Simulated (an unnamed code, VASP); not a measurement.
# Ta2N in VASP and in the unnamed code

```
Ta N
1.0
     3.06736    0.00000    0.00000
    -1.53368    2.65641    0.00000
     0.00000    0.00000    4.77665
Ta N
2 1
Direct
  0.66667 0.33333 0.74796
  0.33333 0.66667 0.25204
  0.00000 0.00000 0.00000
```

Alike in both runs: task relaxation of cell and atoms; functional LDA; k mesh 15 × 15 × 10; occupations gaussian, width 0.1 eV; no spin polarisation.

|  | VASP | unnamed code |
| --- | --- | --- |
| version | VASP 6.6.1 | unnamed code |
| potentials or method | VASP PAW LDA potentials, release 64 (Ta_pv, N), cutoff 600 eV | scalar-relativistic, plane waves, PAW |
| valence electrons in the cell | 27 | 31 |

```csv
,VASP,unnamed code,unnamed code less VASP
"gap on the k mesh at the Fermi level, each at its own relaxed structure (eV)",none,none,-
relaxed volume (Å³/atom),13.02,12.96,-0.063
relaxed cell length with the largest relative difference (Å),3.067,3.062,-0.0055
```

LDA's correlation is that of Perdew and Zunger in VASP and of Perdew and Wang (1992) in the unnamed code. A gap of «none» marks a metal or a gap that the smearing closes. VASP's potentials hold 27 valence electrons a cell and the unnamed code's 31, so a difference there can come from the potentials and not from the codes.

Spin-orbit coupling is off throughout.

Run times:

|  | VASP | unnamed code |
| --- | --- | --- |
| wall time | not given | 65 s |
| run on | 1 core | 2 threads |
| processor | Intel Xeon 8259CL | Arm Neoverse N1 |
| launch command | `mpirun -np 1 vasp_std > vasp.out` | `dft run input.yaml --threads 2 --pin off --max-ram 4096MiB --backend cpu --events-out ev --progress --plain --runs-dir out` |

Each time is that of a single run on a host shared with other jobs, which can slow it. The unnamed code's time covers its whole relaxation, of 6 steps. The unnamed code was a development build. These times show the scale of the cost.
